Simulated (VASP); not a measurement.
**ReGe2S4: relaxation of cell and atoms with PBE**

ReGe2S4:

```
CELL_PARAMETERS angstrom
3.90195 -5.40879 0.00000
3.90195 5.40879 0.00000
0.00000 0.00000 3.69469
ATOMIC_POSITIONS crystal
Re 0.00000 0.00000 0.00000
Ge 0.50000 0.00000 0.50000
Ge 0.00000 0.50000 0.50000
S 0.22910 0.77090 0.00000
S 0.77090 0.22910 0.00000
S 0.21733 0.21733 0.50000
S 0.78267 0.78267 0.50000
```

The cell was generated, and may not be a known phase.

- Program: VASP 6.6.1
- Task: relaxation of cell and atoms
- Functional: PBE
- Potentials or basis: VASP PAW PBE potentials, release 64 (Re_sv_GW, Ge_d, S)
- Cutoff: 560 eV
- k mesh: 2 × 2 × 3
- Occupations: gaussian, width 0.15 eV
- Spin: collinear spin
- Starting moments: [1.0, 0.0, 0.0, 0.0, 0.0, 0.0, 0.0] μB
- Dipole correction: no
- Further INCAR settings: ALGO = Normal; EDIFF = 1e-07; IBRION = 2; EDIFFG = -0.08; NSW = 36; ISIF = 3

```
Relaxed volume                                        : 19.99 Å³/atom
Relaxed cell                                          : a = 6.493 Å, b = 6.493 Å, c = 3.454 Å, α = 90.00°, β = 90.00°, γ = 106.11°
Space group after relaxing (to 0.1 Å)                 : Cmmm (No. 65)
Energy gained by relaxing                             : 56.4 meV/atom
Ionic steps                                           : 11
Pressure after relaxing                               : 0.2 GPa
Largest force after relaxing                          : 0.026 eV/Å
Net moment                                            : 0.00 μB per cell
Valence electrons inside the program's atomic spheres : Re 13.32; Ge 12.13; S 3.68, 3.69 (each value once)
```

Forces on the atoms (eV/Å):
```
Re   0.000  0.000  0.000
Ge   0.000  0.000  0.000
Ge   0.000  0.000  0.000
S    0.000 -0.026  0.000
S    0.000  0.026  0.000
S    0.003  0.000  0.000
S   -0.003  0.000  0.000
```

Stress tensor (GPa, compression positive):
```
0.10 0.00 0.00
0.00 0.36 0.00
0.00 0.00 0.07
```

The path:
| step | energy change (eV) | largest force (eV/Å) | pressure (GPa) | volume (Å³) |
| --- | --- | --- | --- | --- |
| 1 | 0.0000 | 0.7845 | -6.41 | 155.95 |
| 2 | -0.1678 | 1.2138 | 5.63 | 136.68 |
| 3 | -0.3020 | 0.4319 | -0.07 | 143.77 |
| 4 | -0.3566 | 0.2884 | 0.17 | 142.31 |
| 5 | -0.3832 | 0.1576 | 0.52 | 140.54 |
| 6 | -0.3852 | 0.2602 | -0.87 | 141.76 |
| 7 | -0.3895 | 0.0962 | -0.25 | 141.21 |
| 8 | -0.3918 | 0.1188 | -0.02 | 140.70 |
| 9 | -0.3924 | 0.1458 | 0.29 | 140.11 |
| 10 | -0.3935 | 0.1153 | 0.26 | 140.06 |
| 11 | -0.3950 | 0.0263 | 0.18 | 139.91 |

Final structure:
```
Re Ge S
1.0
     3.90280   -5.18909    0.00000
     3.90280    5.18909    0.00000
     0.00000    0.00000    3.45427
Re Ge S
1 2 4
Direct
  0.00000 0.00000 0.00000
  0.50000 0.00000 0.50000
  0.00000 0.50000 0.50000
  0.23570 0.76430 0.00000
  0.76430 0.23570 0.00000
  0.21702 0.21702 0.50000
  0.78298 0.78298 0.50000
```

Levels at points of the mesh, in eV from the Fermi level:
Spin up:
| k point | band 30 | band 31 | band 32 | band 33 | band 34 | band 35 | band 36 | band 37 |
| --- | --- | --- | --- | --- | --- | --- | --- | --- |
| (0.00, 0.00, 0.00) | -2.05 | -1.55 | -1.50 | -1.21 | 0.12 | 0.85 | 1.53 | 1.74 |
| (0.50, 0.00, 0.00) | -2.05 | -1.58 | -1.40 | -0.72 | -0.06 | 0.31 | 2.59 | 2.82 |
| (0.50, 0.50, 0.00) | -1.64 | -1.54 | -0.91 | -0.12 | 0.13 | 0.48 | 1.09 | 1.81 |
Spin down:
| k point | band 30 | band 31 | band 32 | band 33 | band 34 | band 35 | band 36 | band 37 |
| --- | --- | --- | --- | --- | --- | --- | --- | --- |
| (0.00, 0.00, 0.00) | -2.05 | -1.55 | -1.50 | -1.21 | 0.13 | 0.85 | 1.53 | 1.74 |
| (0.50, 0.00, 0.00) | -2.05 | -1.58 | -1.40 | -0.72 | -0.06 | 0.31 | 2.59 | 2.82 |
| (0.50, 0.50, 0.00) | -1.64 | -1.53 | -0.91 | -0.12 | 0.13 | 0.48 | 1.09 | 1.81 |

It took 20 min on 1 thread of Intel(R) Xeon(R) Platinum 8559C (Emerald Rapids), with other jobs on the host, peak memory 0.41 GiB.

Caveat: the k points lie up to 0.61 Å⁻¹ apart in the final cell; spin-orbit coupling is left out, which moves the levels of the heavy elements.
